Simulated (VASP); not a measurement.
# LiSnH3 (P6_3/mmc) in VASP: notebook, part 3 of 3

VASP 6.6.1.

**6. Relaxation of cell and atoms, PBE**

INCAR reads:

```
SYSTEM = LiSnH3
ALGO = Normal
EDIFF = 1E-6
EDIFFG = -0.04
ENCUT = 600
GGA = PE
IBRION = 2
ISIF = 3
ISMEAR = 0
LASPH = .TRUE.
LCHARG = .FALSE.
LREAL = .FALSE.
LWAVE = .FALSE.
NELM = 80
NSW = 90
PREC = Accurate
SIGMA = 0.1
```

KPOINTS reads:

```
k-points
0
G
  6 6 4
  0 0 0
```

POSCAR reads:

```
LiSnH3
1.0
    4.9725431906      0.0000000000      0.0000000000
   -2.4862715953      4.3063487244      0.0000000000
    0.0000000000      0.0000000000      4.5566337146
Li Sn H
2 2 6
Direct
    0.0000000000      0.0000000000      0.0000000000
    0.0000000000      0.0000000000      0.5000000000
    0.3333333333      0.6666666667      0.7500000000
    0.6666666667      0.3333333333      0.2500000000
    0.8234861125      0.6469722249      0.7500000000
    0.3530277751      0.1765138875      0.7500000000
    0.8234861125      0.1765138875      0.7500000000
    0.1765138875      0.3530277751      0.2500000000
    0.6469722249      0.8234861125      0.2500000000
    0.1765138875      0.8234861125      0.2500000000
```

Potentials or basis: VASP PAW PBE potentials, release 64 (Li_sv, Sn_d, H).

On the command line:

```bash
$ cat potpaw_PBE.64/Li_sv/POTCAR potpaw_PBE.64/Sn_d/POTCAR potpaw_PBE.64/H/POTCAR > POTCAR
$ mpirun -np 1 vasp_std > vasp.out
```

OUTCAR:

```text
SYSTEM = LiSnH3
   EDIFF = 1E-6
   EDIFFG = -0.04
   ENCUT = 600
   GGA = PE
   IBRION = 2
   ISIF = 3
   ISMEAR = 0
   LASPH = .TRUE.
   LREAL = .FALSE.
   NELM = 80
   NSW = 90
   PREC = Accurate

 ion  position               nearest neighbor table
   1  0.000  0.000  0.000-   2 2.28   2 2.28   4 3.09   3 3.09   3 3.09   4 3.09   4 3.09   3 3.09

   2  0.000  0.000  0.500-   1 2.28   1 2.28   4 3.09   3 3.09   3 3.09   4 3.09   4 3.09   3 3.09

   3  0.333  0.667  0.750-   1 3.09   2 3.09   1 3.09   2 3.09   1 3.09   2 3.09   4 3.67   4 3.67
                             4 3.67   4 3.67   4 3.67   4 3.67
   4  0.667  0.333  0.250-   1 3.09   2 3.09   1 3.09   2 3.09   1 3.09   2 3.09   3 3.67   3 3.67
                             3 3.67   3 3.67   3 3.67   3 3.67
   5  0.823  0.647  0.750-
   6  0.353  0.177  0.750-
[... 212 lines left out ...]
  -------------------------------------------------------------------------------------
  Total        0.8024724      0.8024724     -0.7103329      0.0000000     -0.0000000      0.0000000
  in kB       13.1767653     13.1767653    -11.6638157      0.0000000     -0.0000000      0.0000000
  external PRESSURE =       4.8965717 kB  Pullay stress =       0.0000000 kB
[... 75 lines left out ...]
--------------------------------------- Ionic step        3  -------------------------------------------

 number of electron      40.0000021 magnetization

 Free energy of the ion-electron system (eV)
  ---------------------------------------------------
  ext. energy  EPLUGINS =         0.00000000
  ---------------------------------------------------
  free energy    TOTEN  =       -29.04014862 eV

  energy without entropy =      -29.03679915  energy(sigma->0) =      -29.03847389

 E-fermi :   4.5033     XC(G=0):  -9.8625

 val. band max:        4.3957500254   @ k =   0.3333   0.1667   0.0000
 cond. band min:       4.5665506215   @ k =   0.0000   0.0000   0.2500
 fundamental gap:      0.1708005960
 Fermi energy:         4.5032792495

 k-point     1 :       0.0000    0.0000    0.0000
  band No.  band energies     occupation
      1     -40.4062      2.00000
      2     -40.2771      2.00000
      3     -16.8140      2.00000
      4     -16.8140      2.00000
      5     -16.8099      2.00000
      6     -16.7777      2.00000
[... 635 lines left out ...]
  FREE ENERGIE OF THE ION-ELECTRON SYSTEM (eV)
  ---------------------------------------------------
  free  energy   TOTEN  =       -29.0401486162 eV

  energy  without entropy=      -29.0367991546  energy(sigma->0) =      -29.03847389

 reached required accuracy - stopping structural energy minimisation
```

OSZICAR:

```text
N       E                     dE             d eps       ncg     rms          rms(c)
DAV:   1     0.317622326249E+03    0.31762E+03   -0.20750E+04  1100   0.223E+03
[... 25 lines left out ...]
DAV:   2    -0.290489200843E+02    0.17598E-01   -0.58970E-02  1346   0.290E+00    0.558E-01
DAV:   3    -0.290403700532E+02    0.85500E-02   -0.18465E-02  1492   0.165E+00    0.969E-02
DAV:   4    -0.290401568884E+02    0.21316E-03   -0.23661E-03  1292   0.542E-01    0.336E-02
DAV:   5    -0.290401490114E+02    0.78770E-05   -0.13707E-04  1428   0.947E-02    0.130E-02
DAV:   6    -0.290401500508E+02   -0.10394E-05   -0.27962E-05  1414   0.479E-02    0.473E-03
DAV:   7    -0.290401484668E+02    0.15840E-05   -0.27108E-06   944   0.213E-02    0.187E-03
DAV:   8    -0.290401486162E+02   -0.14937E-06   -0.47609E-07   584   0.842E-03
   3 F= -.29040149E+02 E0= -.29038474E+02  d E =-.152576E-01
```

CONTCAR:

```text
LiSnH3
   1.00000000000000
     5.0222113373807931    0.0000000000000000    0.0000000000000000
    -2.5111056686903965    4.3493626012688171   -0.0000000000000000
     0.0000000000000000   -0.0000000000000000    4.5163457479426281
  Li              Sn              H
     2     2     6
Direct
     0.0000000000000000    0.0000000000000000    0.0000000000000000
     0.0000000000000000    0.0000000000000000    0.5000000000000000
     0.3333333332999970    0.6666666667000030    0.7500000000000000
     0.6666666667000030    0.3333333332999970    0.2500000000000000
     0.8240304934441047    0.6480609867882078    0.7500000000000000
     0.3519390132117923    0.1759695065558952    0.7500000000000000
     0.8240304934441046    0.1759695065558952    0.7500000000000000
     0.1759695065558952    0.3519390132117922    0.2500000000000000
     0.6480609867882077    0.8240304934441047    0.2500000000000000
     0.1759695065558953    0.8240304934441047    0.2500000000000000

  0.00000000E+00  0.00000000E+00  0.00000000E+00
  0.00000000E+00  0.00000000E+00  0.00000000E+00
  0.00000000E+00  0.00000000E+00  0.00000000E+00
  0.00000000E+00  0.00000000E+00  0.00000000E+00
  0.00000000E+00  0.00000000E+00  0.00000000E+00
  0.00000000E+00  0.00000000E+00  0.00000000E+00
  0.00000000E+00  0.00000000E+00  0.00000000E+00
  0.00000000E+00  0.00000000E+00  0.00000000E+00
  0.00000000E+00  0.00000000E+00  0.00000000E+00
  0.00000000E+00  0.00000000E+00  0.00000000E+00
```

Run time: 57 s. Hardware: 1 thread of Intel Xeon 6975P-C (Granite Rapids), shared host; peak memory 0.27 GiB.

What came out:

```
Free energy                           : -29.0401 eV
Relaxed volume                        : 9.87 Å³/atom
Relaxed cell                          : a = 5.022 Å, b = 5.022 Å, c = 4.516 Å, α = 90.00°, β = 90.00°, γ = 120.00°
Space group after relaxing (to 0.1 Å) : P6_3/mmc (No. 194)
Energy gained by relaxing             : 1.5 meV/atom
Ionic steps                           : 3
Pressure after relaxing               : -0.1 GPa
Largest force after relaxing          : 0.013 eV/Å
Band gap on the k mesh                : zero (bands 20 and 21 overlap by 0.48 eV)
```

Forces on the atoms (eV/Å):
```
Li   0.000  0.000  0.000
Li   0.000  0.000  0.000
Sn   0.000  0.000  0.000
Sn   0.000  0.000  0.000
H    0.000  0.013  0.000
H   -0.011 -0.006  0.000
H    0.011 -0.006  0.000
H    0.000 -0.013  0.000
H    0.011  0.006  0.000
H   -0.011  0.006  0.000
```

Stress tensor (GPa, compression positive):
```
 0.22  0.00  0.00
 0.00  0.22  0.00
 0.00  0.00 -0.59
```

Step by step:
| step | energy change (eV) | largest force (eV/Å) | pressure (GPa) | volume (Å³) |
| --- | --- | --- | --- | --- |
| 1 | 0.0000 | 0.0378 | 0.49 | 97.57 |
| 2 | -0.0081 | 0.0291 | 0.29 | 97.99 |
| 3 | -0.0153 | 0.0127 | -0.05 | 98.65 |

Final structure:
```
Li Sn H
1.0
     5.02221    0.00000    0.00000
    -2.51111    4.34936    0.00000
     0.00000    0.00000    4.51635
Li Sn H
2 2 6
Direct
  0.00000 0.00000 0.00000
  0.00000 0.00000 0.50000
  0.33333 0.66667 0.75000
  0.66667 0.33333 0.25000
  0.82403 0.64806 0.75000
  0.35194 0.17597 0.75000
  0.82403 0.17597 0.75000
  0.17597 0.35194 0.25000
  0.64806 0.82403 0.25000
  0.17597 0.82403 0.25000
```

Caveat: the cutoff is under 1.25 times the usual one of these potentials, so pressure, stress and relaxed cells hold a basis-set (Pulay) error; spin-orbit coupling is left out, which moves the levels of the heavy elements.

**7. The runs side by side**

| task | cell | k mesh | cutoff (eV) | gap on the mesh (eV) | pressure (GPa) | largest force (eV/Å) |
| --- | --- | --- | --- | --- | --- | --- |
| single point | a = 4.973, b = 4.973, c = 4.557 Å, angles 90.0, 90.0, 120.0°, 10 atoms, atomic positions A | 3 × 3 × 4 | 520 | 0.31 | - | - |
| single point | a = 6.264, b = 6.264, c = 5.262 Å, angles 90.0, 90.0, 120.0°, 10 atoms, atomic positions B | 3 × 3 × 4 | 520 | 0.08 | - | 0.15 |
| single point | a = 5.039, b = 5.039, c = 4.504 Å, angles 90.0, 90.0, 120.0°, 10 atoms, atomic positions C | 6 × 6 × 4 | 520 | none | - | 0.03 |
| relaxation of cell and atoms | relaxed from a = 6.264, b = 6.264, c = 5.262 Å, angles 90.0, 90.0, 120.0°, 10 atoms, atomic positions B | 3 × 3 × 4 | 600 | 0.33 | -0.6 | 0.02 |
| relaxation of cell and atoms | relaxed from a = 4.973, b = 4.973, c = 4.557 Å, angles 90.0, 90.0, 120.0°, 10 atoms, atomic positions A | 6 × 6 × 4 | 600 | none | -0.1 | 0.01 |

Alike in all rows: level PBE; potentials or basis VASP PAW PBE potentials, release 64 (Li_sv, Sn_d, H); no spin polarisation; smearing gaussian 0.1 eV.

Caveats: some runs use coarse meshes; the cutoff is under 1.25 times the usual one of these potentials, so pressure, stress and relaxed cells hold a basis-set (Pulay) error; spin-orbit coupling is left out, which moves the levels of the heavy elements; the smearing spreads over this small gap (at least some runs); the volume moved by over 15 % at a fixed basis, so the end points are rough (at least some runs).

Total energies depend on the potentials used, so only differences within one code and one set of settings carry meaning.

The gap in the log of VASP goes by the Fermi energy; the results here count the filled bands.